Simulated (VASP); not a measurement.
# Ir (P6_3/mmc) in VASP: notebook, part 2 of 2

VASP 6.6.1.

## 4. Single point, PBE

This run uses another cell than the first one, of 14.56 Å³/atom.

INCAR

```
SYSTEM = Ir
ALGO = Normal
EDIFF = 1E-6
ENCUT = 500
GGA = PE
GGA_COMPAT = .False.
ISIF = 2
ISMEAR = 0
LASPH = .True.
LCHARG = .True.
LELF = .True.
LREAL = .False.
LVHAR = .True.
LWAVE = .False.
NBANDS = 16
NELM = 120
PREC = Accurate
SIGMA = 0.1
```

KPOINTS

```
k-points
0
Gamma
  18 18 10
  0 0 0
```

POSCAR

```
Ir
1.0
    2.7478481692      0.0000000000      0.0000000000
   -1.3739240846      2.3797063203      0.0000000000
    0.0000000000      0.0000000000      4.4529456857
Ir
2
Direct
    0.3333333333      0.6666666667      0.2500000000
    0.6666666667      0.3333333333      0.7500000000
```

Potentials or basis: VASP PAW PBE potentials, release 64 (Ir).

Started as:

```
$ cat potpaw_PBE.64/Ir/POTCAR > POTCAR
$ mpirun -np 1 vasp_std > vasp.out
```

OUTCAR:

```text
SYSTEM = Ir
   EDIFF = 1E-6
   ENCUT = 500
   GGA = PE
   ISIF = 2
   ISMEAR = 0
   LASPH = .True.
   LREAL = .False.
   NELM = 120
   PREC = Accurate

 ion  position               nearest neighbor table
   1  0.333  0.667  0.250-   2 2.73   2 2.73   2 2.73   2 2.73   2 2.73   2 2.73
   2  0.667  0.333  0.750-   1 2.73   1 2.73   1 2.73   1 2.73   1 2.73   1 2.73

  LATTYP: Found a hexagonal cell.
 ALAT       =     2.7478481692
 C/A-ratio  =     1.6205210083

  Lattice vectors:

 A1 = (   2.7478481692,   0.0000000000,   0.0000000000)
 A2 = (  -1.3739240846,   2.3797063203,   0.0000000000)
 A3 = (   0.0000000000,   0.0000000000,   4.4529456857)

Analysis of symmetry for initial positions (statically):
=====================================================================
 Subroutine PRICEL returns:
 Original cell was already a primitive cell.

 Routine SETGRP: Setting up the symmetry group for a
 hexagonal supercell.

 Subroutine GETGRP returns: Found 24 space group operations
 (whereof 12 operations were pure point group operations)
 out of a pool of 24 trial point group operations.

The static configuration has the point symmetry D_3d.
[... 164 lines left out ...]
 E-fermi :  10.0387     XC(G=0): -13.8174

 val. band max:       10.0343591841   @ k =   0.3889  -0.0000   0.0000
 cond. band min:      10.0493659379   @ k =   0.3333  -0.0000   0.4000
 fundamental gap:      0.0150067539
 Fermi energy:        10.0386587888

 k-point     1 :       0.0000    0.0000    0.0000
  band No.  band energies     occupation
      1      -0.8981      2.00000
      2       2.1386      2.00000
      3       6.2491      2.00000
      4       6.3440      2.00000
      5       6.3440      2.00000
      6       6.9750      2.00000
[... 433 lines left out ...]
      3       3.5027      2.00000
      4       5.9563      2.00000
      5       6.1153      2.00000
      6       6.5944      2.00000
[... 8 lines left out ...]
     15      20.3981      0.00000
     16      23.0936      0.00000

 [... further k-points ...]

------------------------ aborting loop because EDIFF is reached ----------------------------------------

  FORCE on cell =-STRESS in cart. coord.  units (eV):
  Direction    XX          YY          ZZ          XY          YZ          ZX
  --------------------------------------------------------------------------------------
  -------------------------------------------------------------------------------------
  Total        0.0966125      0.0966125      0.0987615      0.0000000     -0.0000000      0.0000000
  in kB        5.3159429      5.3159429      5.4341889      0.0000000     -0.0000000      0.0000000
  external PRESSURE =       5.3553583 kB  Pullay stress =       0.0000000 kB

 VOLUME and BASIS-vectors are now :
 -----------------------------------------------------------------------------
  energy-cutoff  :      500.00
  volume of cell :       29.12
      direct lattice vectors                 reciprocal lattice vectors
     2.747848169  0.000000000  0.000000000     0.363921126  0.210109960  0.000000000
    -1.373924085  2.379706320  0.000000000     0.000000000  0.420219920  0.000000000
     0.000000000  0.000000000  4.452945686     0.000000000  0.000000000  0.224570446

 POSITION                                       TOTAL-FORCE (eV/Angst)
 -----------------------------------------------------------------------------------
     -0.00000      1.58647      1.11324         0.000000     -0.000000      0.000000
      1.37392      0.79324      3.33971        -0.000000      0.000000      0.000000
 -----------------------------------------------------------------------------------
    total drift:                               -0.000000      0.000000     -0.000000

  FREE ENERGIE OF THE ION-ELECTRON SYSTEM (eV)
  ---------------------------------------------------
  free  energy   TOTEN  =       -17.5583681376 eV

  energy  without entropy=      -17.5477724427  energy(sigma->0) =      -17.55307029
```

OSZICAR:

```text
N       E                     dE             d eps       ncg     rms          rms(c)
DAV:   1     0.138188190268E+03    0.13819E+03   -0.81711E+03  7112   0.109E+03
DAV:   2    -0.150628990128E+02   -0.15325E+03   -0.13797E+03  7112   0.303E+02
DAV:   3    -0.186243269087E+02   -0.35614E+01   -0.35111E+01  9808   0.544E+01
DAV:   4    -0.186637123737E+02   -0.39385E-01   -0.39375E-01  8064   0.486E+00
DAV:   5    -0.186648154660E+02   -0.11031E-02   -0.11031E-02  9968   0.854E-01    0.204E+01
DAV:   6    -0.177370020378E+02    0.92781E+00   -0.11827E+00  8920   0.141E+01    0.836E+00
DAV:   7    -0.175701237816E+02    0.16688E+00   -0.36741E-01  9592   0.741E+00    0.210E+00
DAV:   8    -0.175627633663E+02    0.73604E-02   -0.55055E-03  7960   0.657E-01    0.117E+00
DAV:   9    -0.175583559660E+02    0.44074E-02   -0.47553E-03  9216   0.860E-01    0.195E-02
DAV:  10    -0.175583630877E+02   -0.71216E-05   -0.31106E-05 10440   0.477E-02    0.113E-02
DAV:  11    -0.175583679266E+02   -0.48389E-05   -0.21628E-06  8928   0.122E-02    0.176E-03
DAV:  12    -0.175583681376E+02   -0.21099E-06   -0.88271E-08  5776   0.283E-03
   1 F= -.17558368E+02 E0= -.17553070E+02  d E =-.105957E-01
```

stdout:

```text
POSCAR found type information on POSCAR Ir
 POSCAR found :  1 types and       2 ions
 scaLAPACK will be used
 LDA part: xc-table for (Slater+PW92), standard interpolation
 POSCAR, INCAR and KPOINTS ok, starting setup
 FFT: planning ... GRIDC
 FFT: planning ... GRID_SOFT
 FFT: planning ... GRID
 WAVECAR not read
 entering main loop
```

It took 66 s on 1 thread of Intel Xeon 8481C, shared host; peak memory 0.21 GiB.

Results:

| Property | Result |
| --- | --- |
| Free energy | -17.5584 eV |
| Pressure | 0.5 GPa |
| Band gap on the k mesh | zero (bands 9 and 10 overlap by 3.18 eV) |

Levels at points of the mesh, in eV from the Fermi level:
| k point | band 5 | band 6 | band 7 | band 8 | band 9 | band 10 | band 11 | band 12 | band 13 | band 14 |
| --- | --- | --- | --- | --- | --- | --- | --- | --- | --- | --- |
| (0.00, 0.00, 0.00) | -3.69 | -3.06 | -3.06 | -2.30 | -2.30 | -0.75 | 0.25 | 0.25 | 6.82 | 14.28 |
| (0.50, 0.00, 0.00) | -3.44 | -3.34 | -2.88 | 0.66 | 0.92 | 1.06 | 2.84 | 4.27 | 8.08 | 10.09 |
| (0.00, 0.00, 0.50) | -3.82 | -3.82 | -3.82 | -3.82 | -0.47 | -0.47 | -0.47 | -0.47 | 13.57 | 13.57 |
| (0.50, 0.00, 0.50) | -2.06 | -2.06 | -0.93 | -0.93 | 0.90 | 0.90 | 1.97 | 1.97 | 7.42 | 7.42 |

Caveat: spin-orbit coupling is left out, which moves the levels of the heavy elements.

## 5. Summary

```tsv
task	cell	k mesh	gap on the mesh (eV)	pressure (GPa)
relaxation of cell and atoms	relaxed from a = 2.718, b = 2.718, c = 4.439 Å, angles 90.0, 90.0, 120.0°, 2 atoms	9 × 9 × 4	none	0.2
single point	a = 2.746, b = 2.746, c = 4.453 Å, angles 90.0, 90.0, 120.0°, 2 atoms	9 × 9 × 4	none	0.5
single point	a = 2.748, b = 2.748, c = 4.453 Å, angles 90.0, 90.0, 120.0°, 2 atoms	18 × 18 × 10	none	0.5
```

Alike in all rows: level PBE; potentials or basis VASP PAW PBE potentials, release 64 (Ir); no spin polarisation; cutoff (eV) 500; smearing gaussian 0.1 eV.

Caveats: spin-orbit coupling is left out, which moves the levels of the heavy elements.

Absolute energies hang on the potentials; compare differences alone.

The gap in the log of VASP goes by the Fermi energy; the results here count the filled bands.